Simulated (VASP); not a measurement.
# SiW30 (a cell with a defect) in VASP: further runs, part 2 of 2

VASP 6.6.1. The steps go on from the part before.

## 3. Single point, PBE

File INCAR:

```
  ALGO = Normal
  EDIFF = 1E-6
  ENCUT = 400
  GGA = PE
  GGA_COMPAT = False
  ISIF = 2
  ISMEAR = 1
  LASPH = True
  LCHARG = True
  LELF = True
  LREAL = Auto
  LVHAR = True
  LWAVE = False
  NBANDS = 233
  NELM = 120
  PREC = Accurate
  SIGMA = 0.1
```

File KPOINTS:

```
k-points
0
Gamma
  1 1 1
```

File POSCAR:

```
SiW30
1.0
    0.0000000000      6.3684112200      6.3684112200
    6.3684112200      0.0000000000      6.3684112200
    6.3684112200      6.3684112200      0.0000000000
W Si
30 1
Direct
   -0.0031838396     -0.0025257477     -0.0022865986
    0.1233697814      0.1240979065      0.1244719401
    0.2515642355      0.2524683857      0.2532009075
   -0.0023979293     -0.0015925479      0.5066777079
    0.1257751694      0.1264882201      0.6208484131
    0.2495931788      0.2502853451      0.7431172135
    0.3740653544      0.3747950497      0.8725518513
   -0.0024109624      0.5061665914     -0.0010409190
    0.1258946655      0.6202884618      0.1269575679
    0.2495445010      0.7429014611      0.2505273207
    0.3741420611      0.8718024493      0.3752497157
    0.0108209093      0.4968055439      0.4973667514
    0.1288055956      0.6218684477      0.6219632909
    0.2453882053      0.7517507640      0.7521306075
    0.3733443740      0.8759022160      0.8763175472
    0.5053720447     -0.0016024405     -0.0010410760
    0.6194939937      0.1266530179      0.1270038118
    0.7422647245      0.2502047913      0.2505050231
    0.8709023033      0.3749037111      0.3752860670
    0.4959975716      0.0116150634      0.4973404497
    0.6211624632      0.1295478529      0.6218549436
    0.7510352009      0.2461036114      0.7521365745
    0.8752014918      0.3740136932      0.8763639481
    0.4959799063      0.4967697422      0.0121086716
    0.6209362686      0.6215346910      0.1299594940
    0.7510521596      0.7517749458      0.2464748186
    0.8753037151      0.8760447162      0.3742696440
    0.6273878778      0.6281243252      0.6284994580
    0.7526712447      0.7534483616      0.7539040483
    0.8737262416      0.8745316230      0.8750794833
    0.5110425328      0.5122057743      0.5134838011
```

Potentials or basis: VASP PAW PBE potentials, release 64 (W_sv, Si).

The run is started by

```console
$ cat potpaw_PBE.64/W_sv/POTCAR potpaw_PBE.64/Si/POTCAR > POTCAR
$ mpirun -np 1 vasp_gam > vasp.out
```

OUTCAR:

```text
EDIFF = 1E-6
   ENCUT = 400
   GGA = PE
   ISIF = 2
   ISMEAR = 1
   LASPH = True
   LREAL = Auto
   NELM = 120
   PREC = Accurate

 ion  position               nearest neighbor table
   1  0.997  0.997  0.998-  30 2.71  15 2.77  23 2.77  27 2.77   5 2.77   9 2.77  17 2.78   2 2.79
                            14 3.13  22 3.13  26 3.13  18 3.22  10 3.22   6 3.22
   2  0.123  0.124  0.124-   1 2.79  18 2.80  10 2.80   6 2.80  16 2.81   8 2.81   4 2.81   3 2.83
                            27 3.16  23 3.16  15 3.16   7 3.19  11 3.19  19 3.19
   3  0.252  0.252  0.253-   5 2.70   9 2.71  17 2.71   7 2.80  19 2.80  11 2.80   2 2.83  12 3.11
                            20 3.11  24 3.11   4 3.24   8 3.24  16 3.24
   4  0.998  0.998  0.507-  30 2.71   5 2.72  19 2.77  21 2.77  11 2.77  13 2.77  27 2.77   2 2.81
                            29 3.12  22 3.14  14 3.14   3 3.24  18 3.26  10 3.26
   5  0.126  0.126  0.621-   3 2.70   6 2.72  20 2.72  12 2.72   4 2.72  14 2.76  22 2.76   1 2.77
                            11 3.19  19 3.19  15 3.20  23 3.20  30 3.21
   6  0.250  0.250  0.743-   5 2.72  21 2.73  13 2.73  15 2.75  23 2.75   7 2.78   2 2.80  20 3.09
                            12 3.09   1 3.22  16 3.26   8 3.26
   7  0.374  0.375  0.873-  31 2.65  16 2.77   8 2.77  14 2.77  22 2.77   6 2.78   3 2.80  24 2.82
                            13 3.16  21 3.16  17 3.18   9 3.18   2 3.19  28 3.23
   8  0.998  0.506  0.999-  30 2.71   9 2.72  19 2.77   7 2.77  25 2.77  13 2.77  23 2.77   2 2.81
                            29 3.12  26 3.14  14 3.14   3 3.24  18 3.26   6 3.26
   9  0.126  0.620  0.127-   3 2.71  10 2.72  24 2.72  12 2.72   8 2.72  14 2.76  26 2.76   1 2.77
[... 29 lines left out ...]
  24  0.496  0.497  0.012-  25 2.70   9 2.72  17 2.72  15 2.79  23 2.79   7 2.82  28 2.82  10 3.09
                            18 3.09   3 3.11  14 3.25  22 3.25  29 3.27
  25  0.621  0.622  0.130-  24 2.70  18 2.73  10 2.73  29 2.77   8 2.77  26 2.77  16 2.77  31 2.83
                            19 3.15  11 3.16  23 3.19  15 3.19  30 3.22
  26  0.751  0.752  0.246-  30 2.73   9 2.76  17 2.76  27 2.77  19 2.77  11 2.77  25 2.77  28 2.81
                            31 3.06   1 3.13   8 3.14  16 3.14  12 3.25  20 3.25
  27  0.875  0.876  0.374-  18 2.75  10 2.75  26 2.77   1 2.77   4 2.77  12 2.79  20 2.79  29 2.79
                            28 3.16   2 3.16  21 3.19  13 3.19   9 3.20  17 3.20
  28  0.627  0.628  0.628-  31 2.55  29 2.77  14 2.81  22 2.81  26 2.81  12 2.82  20 2.82  24 2.82
                            15 3.16  23 3.16  27 3.16  19 3.23  11 3.23   7 3.23
  29  0.753  0.753  0.754-  30 2.67  28 2.77  25 2.77  21 2.77  13 2.77  15 2.79  23 2.79  27 2.79
                             4 3.12   8 3.12  16 3.12  12 3.27  20 3.27  24 3.27
  30  0.874  0.875  0.875-  29 2.67  16 2.71   8 2.71   4 2.71   1 2.71  26 2.73  22 2.73  14 2.73
                             5 3.21  17 3.21   9 3.21  13 3.22  25 3.22  21 3.22
  31  0.511  0.512  0.513-  28 2.55   7 2.65  11 2.66  19 2.66  13 2.83  21 2.83  25 2.83  14 3.05
                            22 3.06  26 3.06

  LATTYP: Found a face centered cubic cell.
 ALAT       =    12.7368224400

  Lattice vectors:

 A1 = (   0.0000000000,   6.3684112200,   6.3684112200)
 A2 = (   6.3684112200,   0.0000000000,   6.3684112200)
 A3 = (   6.3684112200,   6.3684112200,   0.0000000000)

Analysis of symmetry for initial positions (statically):
=====================================================================
 Subroutine PRICEL returns:
 Original cell was already a primitive cell.

 Routine SETGRP: Setting up the symmetry group for a
 face centered cubic supercell.

 Subroutine GETGRP returns: Found  1 space group operations
 (whereof  1 operations were pure point group operations)
 out of a pool of 48 trial point group operations.

The static configuration has the point symmetry C_1 .

Analysis of symmetry for dynamics (positions and initial velocities):
=====================================================================
[... 134 lines left out ...]
 SYSTEM =  unknown system
   PREC   = accura    normal or accurate (medium, high low for compatibility)
   ISTART =      0    job   : 0-new  1-cont  2-samecut
   ICHARG =      2    charge: 1-file 2-atom 10-const
   ISPIN  =      1    spin polarized calculation?
   LNONCOLLINEAR =      F non collinear calculations
   LSORBIT =      F    spin-orbit coupling
   LASPH  =      T    aspherical Exc in radial PAW
   ENCUT  =  400.0 eV  29.40 Ry    5.42 a.u.  14.69 14.69 14.69*2*pi/ulx,y,z
   NELM   =    120;   NELMIN=  2; NELMDL= -5     # of ELM steps
   EDIFF  = 0.1E-05   stopping-criterion for ELM
   LREAL  =      T    real-space projection
   EDIFFG = 0.1E-04   stopping-criterion for IOM
   NSW    =      0    number of steps for IOM
   IBRION =     -1    ionic relax: 0-MD 1-quasi-New 2-CG
   NFREE  =      0    steps in history (QN), initial steepest desc. (CG)
   ISIF   =      2    stress and relaxation
   ISYM   =      2    0-nonsym 1-usesym 2-fastsym
   POTIM  = 0.5000    time-step for ionic-motion
   TEBEG  =    0.0;   TEEND  =   0.0 temperature during run
   PSTRESS=    0.0 pullay stress
   NELECT =     424.0000    total number of electrons
   NUPDOWN=      -1.0000    fix difference up-down
   EMIN   =  10.00;   EMAX   =-10.00  energy-range for DOS
   EFERMI =   0.00;   METHOD = LEGACY
   ISMEAR =     1;   SIGMA  =   0.10  broadening in eV -4-tet -1-fermi 0-gaus
   EFERMI_NEDOS =   21; number of points for ismear=-14 and -15
   IALGO  =     38    algorithm
   IMIX   =      4    mixing-type and parameters
     AMIX     =   0.40;   BMIX     =  1.00
     AMIX_MAG =   1.60;   BMIX_MAG =  1.00
  volume/ion in A,a.u.               =      16.66       112.45
  Fermi-wavevector in a.u.,A,eV,Ry     =   1.532812  2.896596 31.967079  2.349514
  Thomas-Fermi vector in A             =   2.639966
   LORBIT       =      0    0 simple, 1 ext, 2 COOP (PROOUT), +10 PAW based schemes
   GGA     = PE    functional components
   LHFCALC =     F    Hartree Fock is set to
   AEXX    =    0.0000 exact exchange contribution
   IVDW    =     0    specifies the selected vdW correction
   LEPSILON=     F    determine dielectric tensor
   LRPA    =     F    only Hartree local field effects (RPA)
 non-spin polarized calculation
 Methfessel and Paxton  Order N= 1 SIGMA  =   0.10
  energy-cutoff  :      400.00
  volume of cell :      516.56
 maximum number of plane-waves:      4689
 NGX is ok and might be reduce to    60
   NGX = 29   NGY = 29   NGZ = 29

 number of electron     424.0000016 magnetization

 Free energy of the ion-electron system (eV)
  ---------------------------------------------------
  ext. energy  EPLUGINS =         0.00000000
  ---------------------------------------------------
  free energy    TOTEN  =      -397.17786452 eV

  energy without entropy =     -397.12155539  energy(sigma->0) =     -397.15909481

 E-fermi :  10.7478     XC(G=0): -13.2077

 val. band max:       10.7452820619   @ k =   0.0000   0.0000   0.0000
 cond. band min:      10.7503687322   @ k =   0.0000   0.0000   0.0000
 fundamental gap:      0.0050866704
 Fermi energy:        10.7478254272

 k-point     1 :       0.0000    0.0000    0.0000
  band No.  band energies     occupation
      1     -63.5799      2.00000
      2     -63.5119      2.00000
      3     -63.4449      2.00000
      4     -63.4196      2.00000
      5     -63.4173      2.00000
      6     -63.4092      2.00000
[... 216 lines left out ...]
    223      12.1963     -0.00000
    224      12.3290     -0.00000
 [bands above 224 left out]

------------------------ aborting loop because EDIFF is reached ----------------------------------------

  FORCE on cell =-STRESS in cart. coord.  units (eV):
  Direction    XX          YY          ZZ          XY          YZ          ZX
  --------------------------------------------------------------------------------------
  -------------------------------------------------------------------------------------
  Total      -41.1593025    -41.1690837    -41.1612440      1.4893503      1.2214333      1.3019505
  in kB     -127.6601343   -127.6904717   -127.6661559      4.6193847      3.7884105      4.0381436
  external PRESSURE =    -127.6722540 kB  Pullay stress =       0.0000000 kB

 VOLUME and BASIS-vectors are now :
 -----------------------------------------------------------------------------
  energy-cutoff  :      400.00
  volume of cell :      516.56
      direct lattice vectors                 reciprocal lattice vectors
     0.000000000  6.368411220  6.368411220    -0.078512518  0.078512518  0.078512518
     6.368411220  0.000000000  6.368411220     0.078512518 -0.078512518  0.078512518
     6.368411220  6.368411220  0.000000000     0.078512518  0.078512518 -0.078512518

 POSITION                                       TOTAL-FORCE (eV/Angst)
 -----------------------------------------------------------------------------------
     12.70618     12.70198     12.70046         0.002405      0.001132      0.000104
      1.58300      1.57836      1.57598         0.000693      0.001732      0.003940
      3.22031      3.21455      3.20989         0.005310      0.008332      0.008078
      9.58500      9.57987     12.71141        -0.007732     -0.007137      0.009750
      4.75935      4.75481      1.60652         0.000157     -0.000130      0.000569
      6.32640      6.32199      3.18343        -0.003817     -0.003858      0.004291
[... 23 lines left out ...]
     11.14224     11.13711     11.13363         0.005502      0.007475      0.009158
      6.53201      6.52460      6.51647        -0.011700     -0.010371     -0.008373
 -----------------------------------------------------------------------------------
    total drift:                               -0.007814      0.006105      0.003023

  FREE ENERGIE OF THE ION-ELECTRON SYSTEM (eV)
  ---------------------------------------------------
  free  energy   TOTEN  =      -397.1778645151 eV

  energy  without entropy=     -397.1215553926  energy(sigma->0) =     -397.15909481
```

Run time: 8 min. Hardware: 1 thread of Intel Xeon 8259CL, shared host; peak memory 0.49 GiB.

What came out:

```
Free energy   : -397.1779 eV
Pressure      : -12.8 GPa
Largest force : 0.018 eV/Å
```

Forces in eV/Å, atoms in the order of the input:
```
W    0.002  0.001  0.000
W    0.001  0.002  0.004
W    0.005  0.008  0.008
W   -0.008 -0.007  0.010
W    0.000  0.000  0.001
W   -0.004 -0.004  0.004
W   -0.002 -0.001  0.002
W   -0.007  0.010 -0.008
W    0.001 -0.002  0.001
W   -0.003  0.005 -0.005
W   -0.001  0.002 -0.002
W    0.003  0.000  0.003
W   -0.004  0.007  0.005
W   -0.011  0.005  0.005
W   -0.007 -0.001  0.001
W    0.010 -0.010 -0.008
W   -0.001  0.000  0.000
W    0.005 -0.005 -0.006
W    0.004 -0.001 -0.001
W    0.002  0.004  0.001
W    0.010 -0.003  0.006
W    0.005 -0.011  0.004
W   -0.002 -0.007  0.002
W    0.002  0.002  0.004
W    0.009  0.008 -0.004
W    0.005  0.004 -0.011
W   -0.003  0.001 -0.009
W   -0.004 -0.005 -0.005
W   -0.003 -0.002 -0.002
W    0.006  0.007  0.009
Si  -0.012 -0.010 -0.008
```

Levels at points of the mesh, in eV from the Fermi level:
```
           k point  band 210  band 211  band 212  band 213  band 214  band 215
(0.00, 0.00, 0.00)     -0.51     -0.50      0.00      0.00      0.39      0.39
```

Caveat: the k points lie up to 0.85 Å⁻¹ apart; spin-orbit coupling is left out, which moves the levels of the heavy elements.
